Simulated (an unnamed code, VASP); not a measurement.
## B2C in VASP and in the unnamed code

INCAR

```
SYSTEM = B2C
ALGO = Normal
EDIFF = 1E-6
EDIFFG = -0.025
ENCUT = 600
GGA = PE
IBRION = 2
ISIF = 3
ISMEAR = 0
LASPH = .TRUE.
LCHARG = .FALSE.
LREAL = .FALSE.
LWAVE = .FALSE.
NELM = 60
NSW = 80
PREC = Accurate
SIGMA = 0.2
```

Contents of KPOINTS:

```
k-points
0
G
  8 6 6
  0 0 0
```

POSCAR

```
B2C
1.0
   -1.2937658719      2.2169813679     -0.0640772354
    0.1041688785     -0.0338172440      3.4150374357
    3.7534889681      2.1431910107      0.0999824702
B C
4 2
Direct
    0.5176106967      0.7570350710      0.5037351711
    1.0115773206      0.7320595490      0.9781001300
    0.4744008526      0.2520016034      0.4962127400
    0.9786822084      0.2690010529      1.0345602495
    0.5000793761      0.4618842921      0.1413811125
    1.0176495455      0.5280184317      0.6793439303
```

Input for the unnamed code:

```yaml
crystal:
  lattice:
    - [-1.2937658719, 2.2169813679, -0.0640772354]
    - [0.1041688785, -0.033817244, 3.4150374357]
    - [3.7534889681, 2.1431910107, 0.0999824702]
  atoms:
    - { symbol: B, position: [0.5176106967, 0.757035071, 0.5037351711] }
    - { symbol: B, position: [1.0115773206, 0.732059549, 0.97810013] }
    - { symbol: B, position: [0.4744008526, 0.2520016034, 0.49621274] }
    - { symbol: B, position: [0.9786822084, 0.2690010529, 1.0345602495] }
    - { symbol: C, position: [0.5000793761, 0.4618842921, 0.1413811125] }
    - { symbol: C, position: [1.0176495455, 0.5280184317, 0.6793439303] }
basis:
  ecutwfc: 420
kpoints:
  mp_grid: { grid: [8, 6, 6] }
hamiltonian:
  xc: pbe
scf:
  occupations: { method: gaussian, width: 0.2 }
  lower_state_search: "off"
output:
  forces: true
  stress: true
  eigenvalues: true
relax:
  adjacent_minimum: "off"
  f_tol: 0.025
  max_steps: 60
  cell: { stress_tol: 0.25 }
```

Change from the starting cell: cell x2, atoms moved at random (sigma 0.1 Å) and cell strained at random (1.5 %), then relaxed without symmetry.

Alike in both runs: task relaxation of cell and atoms; functional PBE; k mesh 8 × 6 × 6; occupations gaussian, width 0.2 eV; no spin polarisation.

|  | VASP | unnamed code |
| --- | --- | --- |
| version | VASP 6.6.1 | unnamed code |
| potentials or method | VASP PAW PBE potentials, release 64 (B, C) | scalar-relativistic, plane waves, PAW |
| plane-wave cutoff (eV) | 600 | 420 |
| valence electrons in the cell | 20 | 20 |

The unnamed code gave:

* gap on the k mesh at the Fermi level, each at its own relaxed structure (eV): none
* relaxed volume (Å³/atom): 6.62
* relaxed length of the cell vector where the two differ most in proportion (Å): 2.625

Q: Estimate VASP's values.

A: gap on the k mesh at the Fermi level, each at its own relaxed structure (eV): none; relaxed volume (Å³/atom): 6.62; relaxed length of the cell vector where the two differ most in proportion (Å): 2.624.

A gap of «none» marks a metal or a gap that the smearing closes.

Cost of the runs:

- unnamed code: 80 s of wall time on 1 thread of an Intel Xeon at 2.7 GHz, started by `dft run input.yaml --threads 1 --pin off --max-ram 2560MiB --backend cpu --events-out ev --progress --plain --runs-dir out`.

Each time is that of a single run on a host shared with other jobs, which can slow it. The unnamed code's time covers its whole relaxation, of 9 steps. The unnamed code was a development build.
